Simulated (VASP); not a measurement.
# BP (F-43m) in VASP: further runs

BP is run at these levels: PBE; tasks: single point.

Everything below comes from runs of VASP 6.6.1. Logs are shortened: lines on timing, memory, paths and dates and some standing lists are left out, and cuts for length are marked.

## 1. The cell of the first run

The structure is cubic, space group F-43m (No. 216). The conventional cell has a = 4.548 Å, b = 4.548 Å, c = 4.548 Å, α = 90.00°, β = 90.00°, γ = 90.00°. Within 2.6 Å of B (site symmetry -43m) lie 4 P at 1.97 Å. P (site symmetry -43m) has 4 B at 1.97 Å within 2.6 Å.

## 2. Single point, PBE

INCAR

```
SYSTEM = BP
  PREC = Accurate
  ENCUT = 500
  EDIFF = 1E-6
  ISMEAR = 0
  SIGMA = 0.02
  LREAL = .False.
  LASPH = .True.
  NELM = 120
  ALGO = Normal
  ISIF = 2
  LWAVE = .False.
  LCHARG = .True.
  GGA = PE
  LELF = .True.
  LVHAR = .True.
  NBANDS = 16
  GGA_COMPAT = .False.
```

KPOINTS

```
Automatic mesh
0
Gamma
  8 6 8
  0 0 0
```

POSCAR

```
BP
1.0
    3.2160327198      0.0000000000      0.0000000000
    0.0000000000      4.5481570196      0.0000000000
    0.0000000000      0.0000000000      3.2160327198
B P
2 2
Direct
    0.0000000000      0.0000000000      0.0000000000
    0.5000000000      0.5000000000      0.5000121000
    0.5000000000      0.2500000000      0.0000000000
    0.0000000000      0.7500000000      0.5000121000
```

Potentials or basis: VASP PAW PBE potentials, release 64 (B, P).

Launch:

```bash
$ cat potpaw_PBE.64/B/POTCAR potpaw_PBE.64/P/POTCAR > POTCAR
$ mpirun -np 1 vasp_std > vasp.out
```

OUTCAR:

```text
SYSTEM = BP
   PREC = Accurate
   ENCUT = 500
   EDIFF = 1E-6
   ISMEAR = 0
   LREAL = .False.
   LASPH = .True.
   NELM = 120
   ISIF = 2
   GGA = PE

 ion  position               nearest neighbor table
   1  0.000  0.000  0.000-   4 1.97   3 1.97   3 1.97   4 1.97
   2  0.500  0.500  0.500-   3 1.97   4 1.97   4 1.97   3 1.97
   3  0.500  0.250  0.000-   2 1.97   1 1.97   1 1.97   2 1.97
   4  0.000  0.750  0.500-   1 1.97   2 1.97   2 1.97   1 1.97

  LATTYP: Found a simple tetragonal cell.
 ALAT       =     3.2160327198
 C/A-ratio  =     1.4142135407

  Lattice vectors:

 A1 = (  -3.2160327198,   0.0000000000,   0.0000000000)
 A2 = (   0.0000000000,   0.0000000000,   3.2160327198)
 A3 = (   0.0000000000,   4.5481570196,   0.0000000000)

Analysis of symmetry for initial positions (statically):
=====================================================================
 Subroutine PRICEL returns:
 Original cell was already a primitive cell.

 Routine SETGRP: Setting up the symmetry group for a
 simple tetragonal supercell.

 Subroutine GETGRP returns: Found  4 space group operations
 (whereof  2 operations were pure point group operations)
 out of a pool of 16 trial point group operations.

The static configuration has the point symmetry C_1h.
 The point group associated with its full space group is C_2v.

Analysis of symmetry for dynamics (positions and initial velocities):
=====================================================================
 Subroutine PRICEL returns:
 Original cell was already a primitive cell.

 Routine SETGRP: Setting up the symmetry group for a
 simple tetragonal supercell.

 Subroutine GETGRP returns: Found  4 space group operations
 (whereof  2 operations were pure point group operations)
 out of a pool of 16 trial point group operations.

The dynamic configuration has the point symmetry C_1h.
 The point group associated with its full space group is C_2v.

 Subroutine INISYM returns: Found  4 space group operations
 (whereof  2 operations are pure point group operations),
 and found     1 'primitive' translations

----------------------------------------------------------------------------------------

                                     Primitive cell

  volume of cell :      47.0410

  direct lattice vectors                    reciprocal lattice vectors
     3.216032720  0.000000000  0.000000000     0.310942110  0.000000000  0.000000000
     0.000000000  4.548157020  0.000000000     0.000000000  0.219869278  0.000000000
     0.000000000  0.000000000  3.216032720     0.000000000  0.000000000  0.310942110

  length of vectors
     3.216032720  4.548157020  3.216032720     0.310942110  0.219869278  0.310942110

  position of ions in fractional coordinates (direct lattice)
     0.000000000  0.000000000  0.000000000
     0.500000000  0.500000000  0.500012100
     0.500000000  0.250000000  0.000000000
     0.000000000  0.750000000  0.500012100

  ion indices of the primitive-cell ions
   primitive index   ion index
                 1           1
                 2           2
                 3           3
                 4           4

----------------------------------------------------------------------------------------

 KPOINTS: Automatic mesh

Automatic generation of k-mesh.
 Grid dimensions read from file:
 generate k-points for:    8    6    8

 Generating k-lattice:

  Cartesian coordinates                     Fractional coordinates (reciprocal lattice)
     0.038867764  0.000000000  0.000000000     0.125000000  0.000000000  0.000000000
     0.000000000  0.036644880  0.000000000     0.000000000  0.166666667  0.000000000
     0.000000000  0.000000000  0.038867764     0.000000000  0.000000000  0.125000000

  Length of vectors
     0.038867764  0.036644880  0.038867764

  Shift w.r.t. Gamma in fractional coordinates (k-lattice)
     0.000000000  0.000000000  0.000000000

 Subroutine IBZKPT returns following result:
 ===========================================

 Found    100 irreducible k-points:

 Following reciprocal coordinates:
            Coordinates               Weight
  0.000000  0.000000  0.000000      1.000000
  0.125000  0.000000  0.000000      2.000000
  0.000000  0.000000 -0.125000      2.000000
  0.250000  0.000000  0.000000      2.000000
  0.000000  0.000000 -0.250000      2.000000
  0.375000  0.000000  0.000000      2.000000
[... 16 lines left out ...]
  0.000000  0.333333 -0.250000      4.000000
  0.375000  0.333333  0.000000      4.000000
 [... further k-points ...]
   k-points           NKPTS =    100   k-points in BZ     NKDIM =    100   number of bands    NBANDS=     16
   number of dos      NEDOS =    301   number of ions     NIONS =      4
   total plane-waves  NPLWV =  20736
   dimension x,y,z NGX =    24 NGY =   36 NGZ =   24
   dimension x,y,z NGXF=    48 NGYF=   72 NGZF=   48
   ions per type =               2   2
   NGX,Y,Z   is equivalent  to a cutoff of  12.41, 13.16, 12.41 a.u.
   NGXF,Y,Z  is equivalent  to a cutoff of  24.81, 26.32, 24.81 a.u.
 SYSTEM =  BP
   PREC   = accura    normal or accurate (medium, high low for compatibility)
   ISTART =      0    job   : 0-new  1-cont  2-samecut
   ICHARG =      2    charge: 1-file 2-atom 10-const
   ISPIN  =      1    spin polarized calculation?
   LNONCOLLINEAR =      F non collinear calculations
   LSORBIT =      F    spin-orbit coupling
   LASPH  =      T    aspherical Exc in radial PAW
   ENCUT  =  500.0 eV  36.75 Ry    6.06 a.u.   5.86  8.29  5.86*2*pi/ulx,y,z
   NELM   =    120;   NELMIN=  2; NELMDL= -5     # of ELM steps
   EDIFF  = 0.1E-05   stopping-criterion for ELM
   LREAL  =      F    real-space projection
   EDIFFG = 0.1E-04   stopping-criterion for IOM
   NSW    =      0    number of steps for IOM
   IBRION =     -1    ionic relax: 0-MD 1-quasi-New 2-CG
   NFREE  =      0    steps in history (QN), initial steepest desc. (CG)
   ISIF   =      2    stress and relaxation
   ISYM   =      2    0-nonsym 1-usesym 2-fastsym
   POTIM  = 0.5000    time-step for ionic-motion
   TEBEG  =    0.0;   TEEND  =   0.0 temperature during run
   PSTRESS=    0.0 pullay stress
   NELECT =      16.0000    total number of electrons
   NUPDOWN=      -1.0000    fix difference up-down
   EMIN   =  10.00;   EMAX   =-10.00  energy-range for DOS
   EFERMI =   0.00;   METHOD = LEGACY
   ISMEAR =     0;   SIGMA  =   0.02  broadening in eV -4-tet -1-fermi 0-gaus
   EFERMI_NEDOS =   21; number of points for ismear=-14 and -15
   IALGO  =     38    algorithm
   IMIX   =      4    mixing-type and parameters
     AMIX     =   0.40;   BMIX     =  1.00
     AMIX_MAG =   1.60;   BMIX_MAG =  1.00
  volume/ion in A,a.u.               =      11.76        79.36
  Fermi-wavevector in a.u.,A,eV,Ry     =   1.142763  2.159508 17.767936  1.305906
  Thomas-Fermi vector in A             =   2.279460
   LORBIT       =      0    0 simple, 1 ext, 2 COOP (PROOUT), +10 PAW based schemes
   GGA     = PE    functional components
   LHFCALC =     F    Hartree Fock is set to
   AEXX    =    0.0000 exact exchange contribution
   IVDW    =     0    specifies the selected vdW correction
   LEPSILON=     F    determine dielectric tensor
   LRPA    =     F    only Hartree local field effects (RPA)
 non-spin polarized calculation
 Gauss-broadening in eV      SIGMA  =   0.02
  energy-cutoff  :      500.00
  volume of cell :       47.04
 maximum number of plane-waves:      1220
 NGX is ok and might be reduce to    24

 number of electron      15.9999996 magnetization

 Free energy of the ion-electron system (eV)
  ---------------------------------------------------
  ext. energy  EPLUGINS =         0.00000000
  ---------------------------------------------------
  free energy    TOTEN  =       -25.86026481 eV

  energy without entropy =      -25.86026481  energy(sigma->0) =      -25.86026481

 E-fermi :   7.5091     XC(G=0): -10.8783

 val. band max:        7.3538154979   @ k =   0.0000   0.0000   0.0000
 cond. band min:       8.5986012958   @ k =   0.0000   0.1667   0.0000
 fundamental gap:      1.2447857979
 Fermi energy:         7.5091206482

 k-point     1 :       0.0000    0.0000    0.0000
  band No.  band energies     occupation
      1      -8.0469      2.00000
      2      -3.2279      2.00000
      3      -1.1945      2.00000
      4       3.2637      2.00000
      5       3.2637      2.00000
      6       7.3538      2.00000
[... 8 lines left out ...]
     15      18.8216      0.00000
     16      19.4150      0.00000

 k-point     2 :       0.1250    0.0000    0.0000
  band No.  band energies     occupation
      1      -7.8602      2.00000
      2      -3.1699      2.00000
      3      -1.0788      2.00000
      4       2.3298      2.00000
      5       3.4189      2.00000
      6       6.2334      2.00000
[... 8 lines left out ...]
     15      18.3915      0.00000
     16      18.6672      0.00000

 k-point     3 :       0.0000    0.0000   -0.1250
  band No.  band energies     occupation
      1      -7.8602      2.00000
      2      -3.1699      2.00000
      3      -1.0788      2.00000
      4       2.3298      2.00000
      5       3.4189      2.00000
      6       6.2334      2.00000
[... 8 lines left out ...]
     15      18.3915      0.00000
     16      18.6672      0.00000

 k-point     4 :       0.2500    0.0000    0.0000
  band No.  band energies     occupation
      1      -7.3067      2.00000
      2      -3.2335      2.00000
      3      -0.7797      2.00000
      4       1.1736      2.00000
      5       3.8710      2.00000
      6       4.3100      2.00000
[... 8 lines left out ...]
     15      17.0458      0.00000
     16      17.1851      0.00000

 k-point     5 :       0.0000    0.0000   -0.2500
  band No.  band energies     occupation
      1      -7.3067      2.00000
      2      -3.2335      2.00000
      3      -0.7797      2.00000
      4       1.1736      2.00000
      5       3.8710      2.00000
      6       4.3100      2.00000
[... 8 lines left out ...]
     15      17.0458      0.00000
     16      17.1851      0.00000

 k-point     6 :       0.3750    0.0000    0.0000
  band No.  band energies     occupation
      1      -6.4112      2.00000
      2      -4.0013      2.00000
      3      -0.2038      2.00000
      4       1.2160      2.00000
      5       2.4597      2.00000
      6       3.5032      2.00000
[... 8 lines left out ...]
     15      16.2685      0.00000
     16      16.8362      0.00000
[... 267 lines left out ...]
 k-point    21 :       0.0000    0.3333   -0.1250
  band No.  band energies     occupation
      1      -7.2045      2.00000
      2      -5.3167      2.00000
      3       1.3622      2.00000
      4       3.4026      2.00000
      5       3.8866      2.00000
      6       4.0245      2.00000
[... 8 lines left out ...]
     15      16.1737      0.00000
     16      16.2297      0.00000

 k-point    22 :       0.2500    0.3333    0.0000
  band No.  band energies     occupation
      1      -6.6722      2.00000
      2      -4.9001      2.00000
      3      -0.0102      2.00000
      4       1.8961      2.00000
      5       3.4219      2.00000
      6       4.4215      2.00000
[... 8 lines left out ...]
     15      14.7871      0.00000
     16      16.6569      0.00000

 k-point    23 :       0.0000    0.3333   -0.2500
  band No.  band energies     occupation
      1      -6.6722      2.00000
      2      -4.9001      2.00000
      3      -0.0102      2.00000
      4       1.8961      2.00000
      5       3.4219      2.00000
      6       4.4215      2.00000
[... 8 lines left out ...]
     15      14.7871      0.00000
     16      16.6569      0.00000

 k-point    24 :       0.3750    0.3333    0.0000
  band No.  band energies     occupation
      1      -5.8394      2.00000
      2      -4.5100      2.00000
      3      -1.2668      2.00000
      4       0.0911      2.00000
      5       4.0261      2.00000
      6       4.9923      2.00000
[... 8 lines left out ...]
     15      17.1558      0.00000
     16      17.4493      0.00000

 [... further k-points ...]

------------------------ aborting loop because EDIFF is reached ----------------------------------------

  FORCE on cell =-STRESS in cart. coord.  units (eV):
  Direction    XX          YY          ZZ          XY          YZ          ZX
  --------------------------------------------------------------------------------------
  -------------------------------------------------------------------------------------
  Total       -0.0498665     -0.0635710     -0.0498668      0.0000000      0.0000000      0.0000000
  in kB       -1.6984111     -2.1651771     -1.6984227      0.0000000      0.0000000      0.0000000
  external PRESSURE =      -1.8540036 kB  Pullay stress =       0.0000000 kB

 VOLUME and BASIS-vectors are now :
 -----------------------------------------------------------------------------
  energy-cutoff  :      500.00
  volume of cell :       47.04
      direct lattice vectors                 reciprocal lattice vectors
     3.216032720  0.000000000  0.000000000     0.310942110  0.000000000  0.000000000
     0.000000000  4.548157020  0.000000000     0.000000000  0.219869278  0.000000000
     0.000000000  0.000000000  3.216032720     0.000000000  0.000000000  0.310942110

 POSITION                                       TOTAL-FORCE (eV/Angst)
 -----------------------------------------------------------------------------------
      0.00000      0.00000      0.00000         0.000000      0.000000      0.000522
      1.60802      2.27408      1.60806         0.000000      0.000000     -0.000522
      1.60802      1.13704      0.00000         0.000000     -0.000000      0.000574
      0.00000      3.41112      1.60806         0.000000     -0.000000     -0.000574
 -----------------------------------------------------------------------------------
    total drift:                               -0.000000     -0.000000     -0.000000

  FREE ENERGIE OF THE ION-ELECTRON SYSTEM (eV)
  ---------------------------------------------------
  free  energy   TOTEN  =       -25.8602648144 eV

  energy  without entropy=      -25.8602648144  energy(sigma->0) =      -25.86026481
```

Run time: 46 s. Hardware: 1 thread of Intel Xeon (Emerald Rapids), shared host; peak memory 0.18 GiB.

What came out:

```
Free energy            : -25.8603 eV
Pressure               : -0.2 GPa
Band gap on the k mesh : 1.24 eV
```

Levels at points of the mesh, in eV from the valence-band top:
| k point | band 4 | band 5 | band 6 | band 7 | band 8 | band 9 | band 10 | band 11 | band 12 | band 13 |
| --- | --- | --- | --- | --- | --- | --- | --- | --- | --- | --- |
| (0.00, 0.00, 0.00) | -4.09 | -4.09 | 0.00 | 0.00 | 0.00 | 1.35 | 1.67 | 3.39 | 3.39 | 3.39 |
| (0.50, 0.00, 0.00) | -6.45 | -5.21 | -5.21 | -1.92 | -1.92 | 3.85 | 3.85 | 6.35 | 6.35 | 7.49 |
| (0.00, 0.00, 0.50) | -6.45 | -5.21 | -5.21 | -1.92 | -1.92 | 3.85 | 3.85 | 6.35 | 6.35 | 7.49 |
| (0.00, 0.50, 0.00) | -3.69 | -2.72 | -2.72 | -2.72 | -2.72 | 1.82 | 1.82 | 4.95 | 4.95 | 7.69 |
| (0.50, 0.50, 0.00) | -8.99 | -1.75 | -1.75 | -1.75 | -1.75 | 3.74 | 3.74 | 4.71 | 4.71 | 4.71 |
| (0.00, 0.50, 0.50) | -8.99 | -1.75 | -1.75 | -1.75 | -1.75 | 3.74 | 3.74 | 4.71 | 4.71 | 4.71 |
| (0.50, 0.00, 0.50) | -8.55 | -4.09 | -4.09 | -4.09 | -4.09 | 1.35 | 1.35 | 1.67 | 1.67 | 12.06 |
| (0.50, 0.50, 0.50) | -8.03 | -5.64 | -5.64 | -5.43 | -5.43 | 5.34 | 5.34 | 6.76 | 6.76 | 7.20 |

A k mesh can miss the band edges.

## 3. Single point, PBE

INCAR

```
ALGO = Normal ; EDIFF = 1E-6
ENCUT = 500 ; GGA = PE
GGA_COMPAT = F ; ISIF = 2
ISMEAR = 0 ; LASPH = T
LCHARG = F ; LREAL = F
LWAVE = F ; NBANDS = 16
NELM = 120 ; PREC = Accurate
SIGMA = 0.1
```

KPOINTS

```
k-points
0
Gamma
  6 4 6
```

POSCAR is that of step 2.

Potentials or basis: VASP PAW PBE potentials, release 64 (B, P).

Launch:

```bash
$ cat potpaw_PBE.64/B/POTCAR potpaw_PBE.64/P/POTCAR > POTCAR
$ mpirun -np 1 vasp_std > vasp.out
```

Run time: 17 s. Hardware: 1 thread of Intel Xeon (Emerald Rapids), shared host; peak memory 0.16 GiB.

It converged, with:

- Free energy: -25.8491 eV
- Pressure: -0.1 GPa
- Band gap on the k mesh: 1.28 eV

Levels at points of the mesh, in eV from the valence-band top:
| k point | band 5 | band 6 | band 7 | band 8 | band 9 | band 10 | band 11 | band 12 |
| --- | --- | --- | --- | --- | --- | --- | --- | --- |
| (0.00, 0.00, 0.00) | -4.09 | 0.00 | 0.00 | 0.00 | 1.34 | 1.66 | 3.39 | 3.39 |
| (0.50, 0.00, 0.00) | -5.21 | -5.21 | -1.93 | -1.93 | 3.85 | 3.85 | 6.35 | 6.35 |
| (0.00, 0.00, 0.50) | -5.21 | -5.21 | -1.93 | -1.93 | 3.85 | 3.85 | 6.35 | 6.35 |
| (0.00, 0.50, 0.00) | -2.72 | -2.72 | -2.72 | -2.72 | 1.82 | 1.82 | 4.95 | 4.95 |
| (0.50, 0.50, 0.00) | -1.75 | -1.75 | -1.75 | -1.75 | 3.74 | 3.74 | 4.71 | 4.71 |
| (0.00, 0.50, 0.50) | -1.75 | -1.75 | -1.75 | -1.75 | 3.74 | 3.74 | 4.71 | 4.71 |
| (0.50, 0.00, 0.50) | -4.09 | -4.09 | -4.09 | -4.09 | 1.34 | 1.34 | 1.66 | 1.66 |
| (0.50, 0.50, 0.50) | -5.64 | -5.64 | -5.43 | -5.43 | 5.34 | 5.34 | 6.75 | 6.75 |
